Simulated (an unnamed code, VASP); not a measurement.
# Two plane-wave programs on Ga2AsP

File INCAR:

```
  PREC = Accurate
  ENCUT = 500
  EDIFF = 1E-6
  ISMEAR = 0
  SIGMA = 0.05
  LREAL = False
  LASPH = True
  NELM = 120
  ALGO = Normal
  ISIF = 2
  LWAVE = False
  LCHARG = False
  GGA = PS
  NBANDS = 26
  GGA_COMPAT = False
```

The input KPOINTS:

```
Automatic mesh
0
Gamma
  12 12 12
```

Contents of POSCAR:

```
Ga2AsP
1.0
    1.9022474175      1.0982630586      6.6008865127
   -1.9022474175      1.0982630586      6.6008865127
    0.0000000000     -2.1965261172      6.6008865127
Ga P As
2 1 1
Direct
    0.9975033830      0.9975033830      0.9975033830
    0.5025786384      0.5025786384      0.5025786384
    0.6251109481      0.6251109481      0.6251109481
    0.1248070204      0.1248070204      0.1248070204
```

Input for the unnamed code:

```yaml
crystal:
  lattice:
    - [1.9022474175, 1.0982630586, 6.6008865127]
    - [-1.9022474175, 1.0982630586, 6.6008865127]
    - [0.0, -2.1965261172, 6.6008865127]
  atoms:
    - { symbol: Ga, position: [0.997503383, 0.997503383, 0.997503383] }
    - { symbol: Ga, position: [0.5025786384, 0.5025786384, 0.5025786384] }
    - { symbol: P, position: [0.6251109481, 0.6251109481, 0.6251109481] }
    - { symbol: As, position: [0.1248070204, 0.1248070204, 0.1248070204] }
basis:
  ecutwfc: 420
kpoints:
  mp_grid: { grid: [12, 12, 12] }
hamiltonian:
  xc: pbesol
scf:
  occupations: { method: gaussian, width: 0.05 }
output:
  forces: true
  stress: true
  eigenvalues: true
```

Change from the starting cell: strain -0.030 along x and y, +0.030 along z, atoms carried along.

Alike in both runs: task single point; functional PBEsol; k mesh 12 × 12 × 12; occupations gaussian, width 0.05 eV; no spin polarisation.

|  | VASP | unnamed code |
| --- | --- | --- |
| version | VASP 6.6.1 | unnamed code |
| potentials or method | VASP PAW PBE potentials, release 64 (Ga_d, P, As) | scalar-relativistic, plane waves, PAW |
| plane-wave cutoff (eV) | 500 | 420 |
| valence electrons in the cell | 36 | 46 |

```csv
,VASP,unnamed code,unnamed code less VASP
gap on the k mesh at the Fermi level (eV),0.87,0.86,-0.001
least direct gap on the mesh (eV),0.98,0.97,-0.008
pressure (GPa),3.1,3.1,-0.05
"traceless stress, the component that is largest in VASP (GPa)",-6.78,-6.78,+0.005
rms of the force components (eV/Å),0.282,0.281,-0.0007
```

VASP's potentials were made for PBE, not for PBEsol. Atom by atom the forces differ by 0.007 eV/Å (rms over components). VASP's potentials hold 36 valence electrons a cell and the unnamed code's 46, so a difference there can come from the potentials and not from the codes.

Cost of the runs:

|  | unnamed code | VASP |
| --- | --- | --- |
| wall time | 11 s | not given |
| run on | 2 threads | 1 core |
| processor | Intel Xeon 6975P-C (Granite Rapids) | virtual AMD Turin |
| launch command | `dft run input.yaml --threads 2 --pin off --max-ram 5120MiB --backend cpu --events-out ev --progress --plain --runs-dir out` | `mpirun -np 1 vasp_std > vasp.out` |

Each run was timed once on a host shared with other jobs, which can slow it. A time includes anything else that the run computed. The unnamed code was a development build. These times show the scale of the cost.
